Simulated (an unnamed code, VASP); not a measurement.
One calculation of Si3BTe2, two programs

```
CELL_PARAMETERS angstrom
3.73137 0.00000 0.00000
0.00000 3.73137 0.00000
0.00000 0.00000 11.01580
ATOMIC_POSITIONS crystal
Si 0.50000 0.50000 0.75824
Si 0.50000 0.50000 0.24176
Si 0.00000 0.00000 0.50000
B 0.00000 0.00000 0.00000
Te 0.50000 0.50000 0.50000
Te 0.50000 0.50000 0.00000
```

Alike in both runs: task relaxation of cell and atoms; functional PBE; k mesh 6 × 6 × 2; occupations gaussian, width 0.1 eV; no spin polarisation.

|  | VASP | unnamed code |
| --- | --- | --- |
| version | VASP 6.6.1 | unnamed code |
| potentials or method | VASP PAW PBE potentials, release 64 (Si, B, Te) | scalar-relativistic, plane waves, PAW |
| plane-wave cutoff (eV) | 600 | 420 |
| valence electrons in the cell | 27 | 47 |

```csv
,VASP,unnamed code,unnamed code less VASP
"gap on the k mesh at the Fermi level, each at its own relaxed structure (eV)",none,none,-
relaxed volume (Å³/atom),25.03,25.24,+0.215
relaxed length of the cell vector where the two differ most in proportion (Å),11.457,11.570,+0.1127
```

A gap of «none» marks a metal or a gap that the smearing closes. VASP's potentials hold 27 valence electrons a cell and the unnamed code's 47, so a difference there can come from the potentials and not from the codes.

Neither program's run includes spin-orbit coupling.

Cost of the runs:

- unnamed code: 18 s of wall time on 1 thread of an Intel Xeon 6975P-C (Granite Rapids), started by `dft run input.yaml --threads 1 --pin off --max-ram 2560MiB --backend cpu --events-out ev --progress --plain --runs-dir out`.

Each run was timed once on a shared host, so it is rough. The unnamed code's time covers its whole relaxation, of 5 steps. The unnamed code was a development build.
